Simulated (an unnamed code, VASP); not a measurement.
CdS in VASP and in the unnamed code

```xyz
2
Lattice="0.0225 2.7166 2.7161 2.8601 0.0026 2.7360 2.8925 2.7689 -0.0297" Properties=species:S:1:pos:R:3 pbc="T T T"
Cd   -0.0075    0.0197    0.0208
S     2.8950    2.7243    2.6904
```

Change from the starting cell: all atoms moved at random, cell strained at random.

Alike in both runs: task single point; functional PBEsol; k mesh 12 × 12 × 12; occupations gaussian, width 0.05 eV; no spin polarisation.

|  | VASP | unnamed code |
| --- | --- | --- |
| version | VASP 6.6.1 | unnamed code |
| potentials or method | VASP PAW PBE potentials, release 64 (Cd, S) | scalar-relativistic, plane waves, PAW |
| plane-wave cutoff (eV) | 520 | 420 |
| valence electrons in the cell | 18 | 26 |

|  | VASP | unnamed code | unnamed code less VASP |
| --- | --- | --- | --- |
| gap on the k mesh at the Fermi level (eV) | none | none | - |
| pressure (GPa) | -5.5 | -5.8 | -0.37 |
| traceless stress, the component that is largest in VASP (GPa) | -1.38 | -1.29 | +0.091 |
| rms of the force components (eV/Å) | 0.042 | 0.039 | -0.0034 |

VASP's potentials were made for PBE, not for PBEsol. Atom by atom the forces differ by 0.003 eV/Å (rms over components). A gap of «none» marks a metal or a gap that the smearing closes. VASP's potentials hold 18 valence electrons a cell and the unnamed code's 26, so a difference there can come from the potentials and not from the codes.

Time and hardware:

- unnamed code: 31 s of wall time on 1 thread (processor not recorded), started by `dft run input.yaml --threads 1 --pin off --max-ram 1331MiB --backend cpu --events-out ev --progress --plain --runs-dir out`.

Each time is that of a single run on a shared host, so it is rough. A run may also have computed things that aren't shown. The unnamed code was a development build. These times show the scale of the cost.
